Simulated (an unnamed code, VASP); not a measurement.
## GaN: VASP beside the unnamed code

Contents of INCAR:

```
SYSTEM = GaN
PREC     = Accurate       ! precision mode
ENCUT    = 520            ! plane-wave cutoff, eV
EDIFF    = 1E-7           ! SCF threshold, eV
ISMEAR   = 0              ! smearing method
SIGMA    = 0.05           ! smearing width, eV
LREAL    = .False.        ! projectors in reciprocal space
LASPH    = .True.         ! aspherical terms in the spheres
NELM     = 80             ! most SCF steps
ALGO     = Normal         ! electronic algorithm
ISIF     = 2              ! what is computed and relaxed
LWAVE    = .False.        ! write WAVECAR
LCHARG   = .False.        ! write CHGCAR
NBANDS   = 46             ! bands
```

KPOINTS

```
Automatic mesh
0
Gamma
  8 6 6
  0 0 0
```

File POSCAR:

```
GaN
1.0
   -3.1515767111      0.0000000000      0.0000000000
    0.0000000000      0.0000000000     -5.1382481593
    0.0000000000     -5.4586909876      0.0000000000
Ga N
4 4
Direct
    0.5000000000      0.0076774528      0.1771019774
    0.0000000000     -0.0005822892      0.6562264043
    0.0000000000      0.4994177108      0.3437735957
    0.5000000000      0.5076774528      0.8228980226
    0.5000000000      0.6082140411      0.1681615346
    0.0000000000      0.6120469656      0.6651413466
    0.0000000000      0.1120469656      0.3348586534
    0.5000000000      0.1082140411      0.8318384654
```

Input for the unnamed code:

```yaml
crystal:
  lattice:
    - [-3.1515767111, 0.0, 0.0]
    - [0.0, 0.0, -5.1382481593]
    - [0.0, -5.4586909876, 0.0]
  atoms:
    - { symbol: Ga, position: [0.5, 0.0076774528, 0.1771019774] }
    - { symbol: Ga, position: [0.0, -0.0005822892, 0.6562264043] }
    - { symbol: Ga, position: [0.0, 0.4994177108, 0.3437735957] }
    - { symbol: Ga, position: [0.5, 0.5076774528, 0.8228980226] }
    - { symbol: "N", position: [0.5, 0.6082140411, 0.1681615346] }
    - { symbol: "N", position: [0.0, 0.6120469656, 0.6651413466] }
    - { symbol: "N", position: [0.0, 0.1120469656, 0.3348586534] }
    - { symbol: "N", position: [0.5, 0.1082140411, 0.8318384654] }
basis:
  ecutwfc: 520.0
kpoints:
  mp_grid: { grid: [8, 6, 6] }
hamiltonian:
  xc: lda
  pseudopotentials: { kind: paw, paw: { folder: soft_1 } }
scf:
  occupations: { method: gaussian, width: 0.05 }
output:
  forces: true
  stress: true
  eigenvalues: true
```

Change from the starting cell: mode 11 frozen in at -0.061 Å and mode 13 at +0.073 Å (largest displacements).

Alike in both runs: task single point; functional LDA; k mesh 8 × 6 × 6; occupations gaussian, width 0.05 eV; no spin polarisation.

```csv
,VASP,unnamed code
version,VASP 6.6.1,unnamed code
potentials or method,"VASP PAW LDA potentials, release 64 (Ga_d, N), cutoff 520 eV","scalar-relativistic, plane waves, PAW"
valence electrons in the cell,72,72
```

VASP gave:

| Quantity | Value |
| --- | --- |
| gap on the k mesh at the Fermi level (eV) | 2.03 |
| least direct gap on the mesh (eV) | 2.03 |
| pressure (GPa) | 2.7 |
| traceless stress, the component that is largest in VASP (GPa) | -6.13 |
| rms of the force components (eV/Å) | 0.876 |

Task: Which values does the unnamed code return?

Result: gap on the k mesh at the Fermi level (eV): 2.02; least direct gap on the mesh (eV): 2.02; pressure (GPa): 1.5; traceless stress, the component that is largest in VASP (GPa): -5.83; rms of the force components (eV/Å): 0.861.

LDA's correlation is that of Perdew and Zunger in VASP and of Perdew and Wang (1992) in the unnamed code. Atom by atom the forces differ by 0.015 eV/Å (rms over components).

How long it took:

|  | VASP | unnamed code |
| --- | --- | --- |
| wall time | not given | 14 s |
| run on | 1 core | 4 threads |
| processor | Intel Xeon 6975P-C (Granite Rapids) | Arm Neoverse V1 |
| launch command | `mpirun -np 1 vasp_std > vasp.out` | `dft run input.yaml --threads 4 --pin off --max-ram 8192MiB --backend cpu --events-out ev --progress --plain --runs-dir out` |

Each time is that of a single run on a shared host, so it is rough. A time includes anything else that the run computed. The unnamed code was a development build. These times show the scale of the cost.
